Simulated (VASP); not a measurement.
A run of VASP 6.6.1 is set up as follows.

Contents of POSCAR:

```
Ca
1.0
    6.3343855663      0.0000000000      0.0000000000
   -3.1671927832      5.4857388178      0.0000000000
    0.0000000000      0.0000000000      3.7644238682
Ca
3
Direct
    0.0000000000      0.0000000000      0.0000000000
    0.3333333333      0.6666666667      0.5000000000
    0.6666666667      0.3333333333      0.5000000000
```

The input INCAR.step1:

```
PREC     = Accurate       # precision mode
ENCUT    = 550            # plane-wave cutoff, eV
ISMEAR   = -1             # smearing method
SIGMA    = 0.1            # smearing width, eV
LREAL    = False          # projectors in reciprocal space
LASPH    = True           # aspherical terms in the spheres
NELM     = 120            # most SCF steps
NBANDS   = 22             # bands
GGA      = PE             # functional
ALGO     = Normal         # electronic algorithm
EDIFF    = 1E-5           # SCF threshold, eV
LWAVE    = True           # write WAVECAR
LCHARG   = False          # write CHGCAR
GGA_COMPAT= False
```

The input INCAR.step2:

```
PREC     = Accurate       # precision mode
ENCUT    = 550            # plane-wave cutoff, eV
EDIFF    = 1E-6           # SCF threshold, eV
ISMEAR   = -1             # smearing method
SIGMA    = 0.1            # smearing width, eV
LREAL    = False          # projectors in reciprocal space
LASPH    = True           # aspherical terms in the spheres
NELM     = 120            # most SCF steps
ALGO     = Normal         # electronic algorithm
ISIF     = 2              # what is computed and relaxed
LWAVE    = False          # write WAVECAR
LCHARG   = False          # write CHGCAR
METAGGA  = R2SCAN         # meta-GGA
LMIXTAU  = True         
NBANDS   = 22             # bands
ISTART   = 1            
GGA_COMPAT= False
```

Contents of KPOINTS:

```
Automatic mesh
0
Gamma
  7 7 10
```

Potentials or basis: VASP PAW PBE potentials, release 64 (Ca_sv).

Command:

```bash
$ cat potpaw_PBE.64/Ca_sv/POTCAR > POTCAR
$ cp INCAR.step1 INCAR
$ mpirun -np 1 vasp_std > vasp.out
$ cp INCAR.step2 INCAR
$ mpirun -np 1 vasp_std > vasp.out
```

Problem. What does it give for the band gap on the k mesh?

Solution. Zero (bands 15 and 16 overlap by 0.58 eV).

Problem. What does it give for the pressure?

Solution. 0.1 GPa.

Stress tensor (GPa, compression positive):
```
0.02 0.00 0.00
0.00 0.02 0.00
0.00 0.00 0.14
```

Caveat: the PAW data sets were made with another functional, which shifts forces and pressure a little.

The r2SCAN single point behind this (3 atoms in its input) needed 18 min of wall time on one MPI rank of virtual AMD Turin. The host was shared with other jobs, which can slow a run.
